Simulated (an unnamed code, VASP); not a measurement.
**Two plane-wave programs on Li2S**

```
Li S
1.0
     0.00000    2.78310    2.78310
     2.78310    0.00000    2.78310
     2.78310    2.78310    0.00000
Li S
2 1
Direct
  0.75000 0.75000 0.75000
  0.25000 0.25000 0.25000
  0.00000 0.00000 0.00000
```

Alike in both runs: functional LDA; k mesh 8 × 8 × 8; occupations gaussian, width 0.02 eV; no spin polarisation.

The unnamed code relaxed the structure, and its values are those at the end. VASP's run is a single point on that final structure, the one shown.

|  | VASP | unnamed code |
| --- | --- | --- |
| version | VASP 6.6.1 | unnamed code |
| potentials or method | VASP PAW LDA potentials, release 64 (Li_sv, S) | scalar-relativistic, plane waves, PAW |
| plane-wave cutoff (eV) | 750 | 420 |
| valence electrons in the cell | 12 | 12 |

VASP gave:

```
gap on the k mesh at the Fermi level (eV) : 3.12
least direct gap on the mesh (eV)         : 4.43
pressure (GPa)                            : -0.1
```

Task: What did the unnamed code give for the same quantities?

Result: gap on the k mesh at the Fermi level (eV): 3.12; least direct gap on the mesh (eV): 4.42; pressure (GPa): 0.0.

The unnamed code warns that its potentials were made for another functional, while VASP's fit it. LDA's correlation is that of Perdew and Zunger in VASP and of Perdew and Wang (1992) in the unnamed code.

Time and hardware:

- unnamed code: 4.6 s of wall time on 2 threads of an Intel Xeon Platinum 8259CL (Skylake/Cascade Lake), started by `dft run input.yaml --threads 2 --pin off --max-ram 5120MiB --backend cpu --events-out ev --progress --plain --runs-dir out`.

Each time is that of a single run on a shared host, so it is rough. The unnamed code's time covers its whole relaxation, of 5 steps. The unnamed code was a development build.
